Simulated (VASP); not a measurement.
A run of VASP 6.6.1 is set up as follows.

The input POSCAR:

```
Li2O
1.0
    0.0000000000      2.2863690217      2.2863690217
    2.2863690217      0.0000000000      2.2863690217
    2.2863690217      2.2863690217      0.0000000000
Li O
2 1
Direct
    0.2500000000      0.2500000000      0.2500000000
    0.7500000000      0.7500000000      0.7500000000
    0.0000000000      0.0000000000      0.0000000000
```

INCAR.step1

```
SYSTEM = Li2O
  PREC = Accurate
  ENCUT = 500
  EDIFF = 1E-8
  ISMEAR = 0
  SIGMA = 0.01
  LREAL = .FALSE.
  LASPH = .TRUE.
  NELM = 60
  ALGO = Normal
  LWAVE = .TRUE.
  LCHARG = .FALSE.
  GGA = CA
```

File INCAR.step2:

```
SYSTEM = Li2O
  PREC = Accurate
  ENCUT = 500
  EDIFF = 1E-8
  ISMEAR = 0
  SIGMA = 0.01
  LREAL = .FALSE.
  LASPH = .TRUE.
  NELM = 1
  ALGO = Exact
  LWAVE = .TRUE.
  LCHARG = .FALSE.
  GGA = CA
  NBANDS = 34
  LOPTICS = .TRUE.
  ISTART = 1
```

Contents of INCAR.step3:

```
SYSTEM = Li2O
  PREC = Accurate
  ENCUT = 500
  EDIFF = 1E-8
  ISMEAR = 0
  SIGMA = 0.01
  LREAL = .FALSE.
  LASPH = .TRUE.
  ALGO = EVGW0
  LWAVE = .FALSE.
  LCHARG = .FALSE.
  GGA = CA
  NELMGW = 1
  NBANDS = 34
  ENCUTGW = 60.0
  NOMEGA = 48
  PRECFOCK = Fast
  ISTART = 1
  NBANDSGW = 12
```

The input KPOINTS:

```
regular mesh
0
G
  6 6 6
  0 0 0
```

Potentials or basis: VASP PAW LDA potentials, release 64 (Li_GW, O_GW).

Command:

```bash
$ cat potpaw_LDA.64/Li_GW/POTCAR potpaw_LDA.64/O_GW/POTCAR > POTCAR
$ cp INCAR.step1 INCAR
$ mpirun -np 1 vasp_std > vasp.out
$ cp INCAR.step2 INCAR
$ mpirun -np 1 vasp_std > vasp.out
$ cp INCAR.step3 INCAR
$ mpirun -np 1 vasp_std > vasp.out
```

Q: Predict the quasiparticle gap.

A: 7.21 eV.

Q: Predict the least direct quasiparticle gap.

A: 7.64 eV.

Q: What does it give for the band gap on the k mesh, mean-field level?

A: 4.87 eV, indirect (least direct gap 5.48 eV).

Caveat: bands, screening cutoff and mesh are small and nothing is extrapolated, so the quasiparticle values aren't converged. A k mesh can miss the band edges.

The VASP run behind this (3 atoms in its input) needed 2 min of wall time on one MPI rank of Intel Xeon 8259CL. The host was shared with other jobs.
